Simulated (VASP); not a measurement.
Se, 2 atoms in the cell. It takes space group I4_1/amd (No. 141, tetragonal). Conventional cell: a = 4.557 Å, b = 4.557 Å, c = 2.396 Å, α = 90.00°, β = 90.00°, γ = 90.00°. Within 3.1 Å of Se (site symmetry -4m2) lie 10 Se at 2.36 to 2.90 Å. 

* Program: VASP 6.6.1
* Task: relaxation of cell and atoms
* Functional: PBE
* Potentials or basis: VASP PAW PBE potentials, release 64 (Se)
* Cutoff: 600 eV
* k mesh: 17 × 17 × 17
* Occupations: fermi-dirac, width 0.08 eV
* Spin: no spin polarisation
* Target pressure: 130 GPa
* Dipole correction: no
* Further INCAR settings: ALGO = Normal; EDIFF = 1e-07; IBRION = 2; EDIFFG = -0.005; NSW = 32; ISIF = 3

Potentials or basis: VASP PAW PBE potentials, release 64 (Se).

Launch:

```sh
$ cat potpaw_PBE.64/Se/POTCAR > POTCAR
$ mpirun -np 1 vasp_std > vasp.out
```

Hardware: 1 thread of Intel Xeon 8259CL, on a shared host.

Problem. Estimate the wall time of this run.

Solution. Run time: 6.1 min on 1 thread of Intel Xeon 8259CL, with other jobs on the host, peak memory 0.26 GiB. Counts: scf iterations 26, k points 405, ion steps 3.
